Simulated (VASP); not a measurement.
# SrMn3 (Pm-3m) in VASP: single point with PBE

Aim: the single point of SrMn3 with PBE.

Program: VASP 6.6.1. These are calculated values, not measurements. Logs are shortened: lines on timing, memory, paths and dates and some standing lists are left out, and cuts for length are marked.

## 1. The cell of the first run

It takes space group Pm-3m (No. 221, cubic). Conventional cell: a = 4.278 Å, b = 4.278 Å, c = 4.278 Å, α = 90.00°, β = 90.00°, γ = 90.00°. Sr (site symmetry m-3m) has 12 Mn at 3.03 Å within 4.0 Å. Mn (site symmetry 4/mmm) has 4 Sr at 3.03 Å and 8 Mn at 3.03 Å within 4.0 Å.

## 2. Single point, PBE, collinear spin, ferromagnetic start

File INCAR:

```
SYSTEM = SrMn3
PREC     = Accurate       ! precision mode
ENCUT    = 520            ! plane-wave cutoff, eV
EDIFF    = 1E-6           ! SCF threshold, eV
ISMEAR   = 0              ! smearing method
SIGMA    = 0.1            ! smearing width, eV
LREAL    = .FALSE.        ! projectors in reciprocal space
LASPH    = .TRUE.         ! aspherical terms in the spheres
NELM     = 150            ! most SCF steps
ALGO     = Normal         ! electronic algorithm
ISIF     = 2              ! what is computed and relaxed
LWAVE    = .FALSE.        ! write WAVECAR
LCHARG   = .TRUE.         ! write CHGCAR
ISPIN    = 2              ! spin polarisation
MAGMOM   = 0 3.89 3.89 3.89 ! initial moments
LORBIT   = 11             ! projections on sites
LMAXMIX  = 4              ! l up to which the mixer works
GGA      = PE             ! functional
LELF     = .TRUE.         ! ELF
LVHAR    = .TRUE.       
NBANDS   = 36             ! bands
```

File KPOINTS:

```
regular mesh
0
G
  12 12 12
  0 0 0
```

File POSCAR:

```
SrMn3
1.0
    4.2782647765      0.0000000000      0.0000000000
    0.0000000000      4.2782647765      0.0000000000
    0.0000000000      0.0000000000      4.2782647765
Sr Mn
1 3
Direct
    0.0000000000      0.0000000000      0.0000000000
    0.0000000000      0.5000000000      0.5000000000
    0.5000000000      0.0000000000      0.5000000000
    0.5000000000      0.5000000000      0.0000000000
```

Potentials or basis: VASP PAW PBE potentials, release 64 (Sr_sv, Mn_pv).

Started as:

```sh
cat potpaw_PBE.64/Sr_sv/POTCAR potpaw_PBE.64/Mn_pv/POTCAR > POTCAR
mpirun -np 1 vasp_std > vasp.out
```

OUTCAR:

```text
SYSTEM = SrMn3
   PREC = Accurate
   ENCUT = 520
   EDIFF = 1E-6
   ISMEAR = 0
   LREAL = .FALSE.
   LASPH = .TRUE.
   NELM = 150
   ISIF = 2
   ISPIN = 2
   LORBIT = 11
   GGA = PE

 ion  position               nearest neighbor table
   1  0.000  0.000  0.000-   2 3.03   3 3.03   4 3.03   2 3.03   3 3.03   2 3.03   4 3.03   2 3.03
                             3 3.03   4 3.03   3 3.03   4 3.03
   2  0.000  0.500  0.500-   1 3.03   3 3.03   4 3.03   1 3.03   4 3.03   1 3.03   3 3.03   1 3.03
                             3 3.03   4 3.03   4 3.03   3 3.03
   3  0.500  0.000  0.500-   1 3.03   2 3.03   4 3.03   1 3.03   4 3.03   2 3.03   4 3.03   4 3.03
                             1 3.03   2 3.03   1 3.03   2 3.03
   4  0.500  0.500  0.000-   1 3.03   2 3.03   3 3.03   2 3.03   3 3.03   1 3.03   3 3.03   3 3.03
                             1 3.03   2 3.03   2 3.03   1 3.03

  LATTYP: Found a simple cubic cell.
 ALAT       =     4.2782647765

  Lattice vectors:

 A1 = (   4.2782647765,   0.0000000000,   0.0000000000)
 A2 = (   0.0000000000,   4.2782647765,   0.0000000000)
 A3 = (   0.0000000000,   0.0000000000,   4.2782647765)

Analysis of symmetry for initial positions (statically):
=====================================================================
 Subroutine PRICEL returns:
 Original cell was already a primitive cell.

 Routine SETGRP: Setting up the symmetry group for a
 simple cubic supercell.

 Subroutine GETGRP returns: Found 48 space group operations
 (whereof 48 operations were pure point group operations)
 out of a pool of 48 trial point group operations.

The static configuration has the point symmetry O_h .

Analysis of symmetry for dynamics (positions and initial velocities):
=====================================================================
 Subroutine PRICEL returns:
 Original cell was already a primitive cell.

 Routine SETGRP: Setting up the symmetry group for a
 simple cubic supercell.

 Subroutine GETGRP returns: Found 48 space group operations
 (whereof 48 operations were pure point group operations)
 out of a pool of 48 trial point group operations.

The dynamic configuration has the point symmetry O_h .

Analysis of structural, dynamic, and magnetic symmetry:
=====================================================================
 Subroutine PRICEL returns:
 Original cell was already a primitive cell.

 Routine SETGRP: Setting up the symmetry group for a
 simple cubic supercell.

 Subroutine GETGRP returns: Found 48 space group operations
 (whereof 48 operations were pure point group operations)
 out of a pool of 48 trial point group operations.

The overall configuration has the point symmetry O_h .

 Subroutine INISYM returns: Found 48 space group operations
 (whereof 48 operations are pure point group operations),
 and found     1 'primitive' translations

----------------------------------------------------------------------------------------

                                     Primitive cell

  volume of cell :      78.3074

  direct lattice vectors                    reciprocal lattice vectors
     4.278264777  0.000000000  0.000000000     0.233739624  0.000000000  0.000000000
     0.000000000  4.278264777  0.000000000     0.000000000  0.233739624  0.000000000
     0.000000000  0.000000000  4.278264777     0.000000000  0.000000000  0.233739624

  length of vectors
     4.278264777  4.278264777  4.278264777     0.233739624  0.233739624  0.233739624

  position of ions in fractional coordinates (direct lattice)
     0.000000000  0.000000000  0.000000000
     0.000000000  0.500000000  0.500000000
     0.500000000  0.000000000  0.500000000
     0.500000000  0.500000000  0.000000000

  ion indices of the primitive-cell ions
   primitive index   ion index
                 1           1
                 2           2
                 3           3
                 4           4

----------------------------------------------------------------------------------------

 KPOINTS: regular mesh

Automatic generation of k-mesh.
 Grid dimensions read from file:
 generate k-points for:   12   12   12

 Generating k-lattice:

  Cartesian coordinates                     Fractional coordinates (reciprocal lattice)
     0.019478302  0.000000000  0.000000000     0.083333333  0.000000000  0.000000000
     0.000000000  0.019478302  0.000000000     0.000000000  0.083333333  0.000000000
     0.000000000  0.000000000  0.019478302     0.000000000  0.000000000  0.083333333

  Length of vectors
     0.019478302  0.019478302  0.019478302

  Shift w.r.t. Gamma in fractional coordinates (k-lattice)
     0.000000000  0.000000000  0.000000000

 Subroutine IBZKPT returns following result:
 ===========================================

 Found     84 irreducible k-points:

 Following reciprocal coordinates:
            Coordinates               Weight
  0.000000  0.000000  0.000000      1.000000
  0.083333  0.000000  0.000000      6.000000
  0.166667  0.000000  0.000000      6.000000
  0.250000  0.000000  0.000000      6.000000
  0.333333  0.000000  0.000000      6.000000
  0.416667  0.000000  0.000000      6.000000
[... 16 lines left out ...]
  0.333333  0.333333  0.000000     12.000000
  0.416667  0.333333  0.000000     24.000000
 [... further k-points ...]
   k-points           NKPTS =     84   k-points in BZ     NKDIM =     84   number of bands    NBANDS=     36
   number of dos      NEDOS =    301   number of ions     NIONS =      4
   total plane-waves  NPLWV =  32768
   dimension x,y,z NGX =    32 NGY =   32 NGZ =   32
   dimension x,y,z NGXF=    64 NGYF=   64 NGZF=   64
   ions per type =               1   3
   NGX,Y,Z   is equivalent  to a cutoff of  12.43, 12.43, 12.43 a.u.
   NGXF,Y,Z  is equivalent  to a cutoff of  24.87, 24.87, 24.87 a.u.
 SYSTEM =  SrMn3
   PREC   = accura    normal or accurate (medium, high low for compatibility)
   ISTART =      0    job   : 0-new  1-cont  2-samecut
   ICHARG =      2    charge: 1-file 2-atom 10-const
   ISPIN  =      2    spin polarized calculation?
   LNONCOLLINEAR =      F non collinear calculations
   LSORBIT =      F    spin-orbit coupling
   LASPH  =      T    aspherical Exc in radial PAW
   ENCUT  =  520.0 eV  38.22 Ry    6.18 a.u.   7.95  7.95  7.95*2*pi/ulx,y,z
   NELM   =    150;   NELMIN=  2; NELMDL= -5     # of ELM steps
   EDIFF  = 0.1E-05   stopping-criterion for ELM
   LREAL  =      F    real-space projection
   EDIFFG = 0.1E-04   stopping-criterion for IOM
   NSW    =      0    number of steps for IOM
   IBRION =     -1    ionic relax: 0-MD 1-quasi-New 2-CG
   NFREE  =      0    steps in history (QN), initial steepest desc. (CG)
   ISIF   =      2    stress and relaxation
   ISYM   =      2    0-nonsym 1-usesym 2-fastsym
   POTIM  = 0.5000    time-step for ionic-motion
   TEBEG  =    0.0;   TEEND  =   0.0 temperature during run
   PSTRESS=    0.0 pullay stress
   NELECT =      49.0000    total number of electrons
   NUPDOWN=      -1.0000    fix difference up-down
   EMIN   =  10.00;   EMAX   =-10.00  energy-range for DOS
   EFERMI =   0.00;   METHOD = LEGACY
   ISMEAR =     0;   SIGMA  =   0.10  broadening in eV -4-tet -1-fermi 0-gaus
   EFERMI_NEDOS =   21; number of points for ismear=-14 and -15
   IALGO  =     38    algorithm
   IMIX   =      4    mixing-type and parameters
     AMIX     =   0.40;   BMIX     =  1.00
     AMIX_MAG =   1.60;   BMIX_MAG =  1.00
  volume/ion in A,a.u.               =      19.58       132.11
  Fermi-wavevector in a.u.,A,eV,Ry     =   1.400251  2.646091 26.676979  1.960703
  Thomas-Fermi vector in A             =   2.523230
   LORBIT       =     11    0 simple, 1 ext, 2 COOP (PROOUT), +10 PAW based schemes
   GGA     = PE    functional components
   LHFCALC =     F    Hartree Fock is set to
   AEXX    =    0.0000 exact exchange contribution
   IVDW    =     0    specifies the selected vdW correction
   LEPSILON=     F    determine dielectric tensor
   LRPA    =     F    only Hartree local field effects (RPA)
 spin polarized calculation
 Gauss-broadening in eV      SIGMA  =   0.10
  energy-cutoff  :      520.00
  volume of cell :       78.31
 maximum number of plane-waves:      2176
 NGX is ok and might be reduce to    32

 number of electron      49.0000114 magnetization       9.8379790

 number of electron      49.0000103 magnetization      10.6452153

 Free energy of the ion-electron system (eV)
  ---------------------------------------------------
  ext. energy  EPLUGINS =         0.00000000
  ---------------------------------------------------
  free energy    TOTEN  =       -25.13237402 eV

  energy without entropy =      -25.11142670  energy(sigma->0) =      -25.12190036

 E-fermi :   5.1621     XC(G=0): -10.8261

 val. band max:        5.1592479150   @ k =   0.5000   0.1667   0.0833
 cond. band min:       5.1632905483   @ k =   0.4167   0.2500   0.1667
 fundamental gap:      0.0040426333
 Fermi energy:         5.1620592774

 spin component 1

 k-point     1 :       0.0000    0.0000    0.0000
  band No.  band energies     occupation
      1     -44.3004      1.00000
      2     -44.3004      1.00000
      3     -44.3004      1.00000
      4     -44.2874      1.00000
      5     -44.2874      1.00000
      6     -44.2874      1.00000
[... 28 lines left out ...]
     35      11.4268      0.00000
     36      11.4268      0.00000
[... 866 lines left out ...]
      6     -44.2705      1.00000
[... 28 lines left out ...]
     35      10.8552      0.00000
     36      11.0547      0.00000

 [... further k-points ...]

 spin component 2

 k-point     1 :       0.0000    0.0000    0.0000
  band No.  band energies     occupation
      1     -40.6082      1.00000
      2     -40.6082      1.00000
      3     -40.6082      1.00000
      4     -40.5889      1.00000
      5     -40.5889      1.00000
      6     -40.5889      1.00000
[... 28 lines left out ...]
     35      12.1991      0.00000
     36      12.1991      0.00000
[... 866 lines left out ...]
      6     -40.5689      1.00000
[... 28 lines left out ...]
     35      11.2103      0.00000
     36      11.8764      0.00000

 [... further k-points ...]
[... 5 lines left out ...]
  --------------------------------------------------------------------------------------
  -------------------------------------------------------------------------------------
  Total        0.1453336      0.1453336      0.1453336      0.0000000     -0.0000000     -0.0000000
  in kB        2.9735392      2.9735392      2.9735392      0.0000000     -0.0000000     -0.0000000
  external PRESSURE =       2.9735392 kB  Pullay stress =       0.0000000 kB

 VOLUME and BASIS-vectors are now :
 -----------------------------------------------------------------------------
  energy-cutoff  :      520.00
  volume of cell :       78.31
      direct lattice vectors                 reciprocal lattice vectors
     4.278264777  0.000000000  0.000000000     0.233739624  0.000000000  0.000000000
     0.000000000  4.278264777  0.000000000     0.000000000  0.233739624  0.000000000
     0.000000000  0.000000000  4.278264777     0.000000000  0.000000000  0.233739624

 POSITION                                       TOTAL-FORCE (eV/Angst)
 -----------------------------------------------------------------------------------
      0.00000      0.00000      0.00000         0.000000      0.000000      0.000000
      0.00000      2.13913      2.13913         0.000000      0.000000      0.000000
      2.13913      0.00000      2.13913         0.000000      0.000000      0.000000
      2.13913      2.13913      0.00000         0.000000      0.000000      0.000000
 -----------------------------------------------------------------------------------
    total drift:                                0.000000     -0.000000     -0.000000

  FREE ENERGIE OF THE ION-ELECTRON SYSTEM (eV)
  ---------------------------------------------------
  free  energy   TOTEN  =       -25.1323740208 eV

  energy  without entropy=      -25.1114266959  energy(sigma->0) =      -25.12190036

 total charge

# of ion       s       p       d       tot
------------------------------------------
    1        2.077   5.734   0.414   8.225
    2        0.322   6.147   4.992  11.461
    3        0.322   6.147   4.992  11.461
    4        0.322   6.147   4.992  11.461
--------------------------------------------------
tot          3.044  24.175  15.390  42.609

 magnetization (x)

# of ion       s       p       d       tot
------------------------------------------
    1       -0.014   0.019  -0.073  -0.069
    2        0.004   0.004   3.463   3.471
    3        0.004   0.004   3.463   3.471
    4        0.004   0.004   3.463   3.471
--------------------------------------------------
tot         -0.003   0.032  10.315  10.344
```

Wall time 11 min (1 thread of Intel Xeon 8259CL, shared host); peak memory 0.42 GiB.

What came out:

```yaml
Free_energy: -25.1324 eV
Pressure: 0.3 GPa
Net_moment: 10.65 μB per cell
Site_moments: Sr -0.07; Mn +3.47 μB
Valence_electrons_inside_the_program's_atomic_spheres: Sr 8.22; Mn 11.46
```
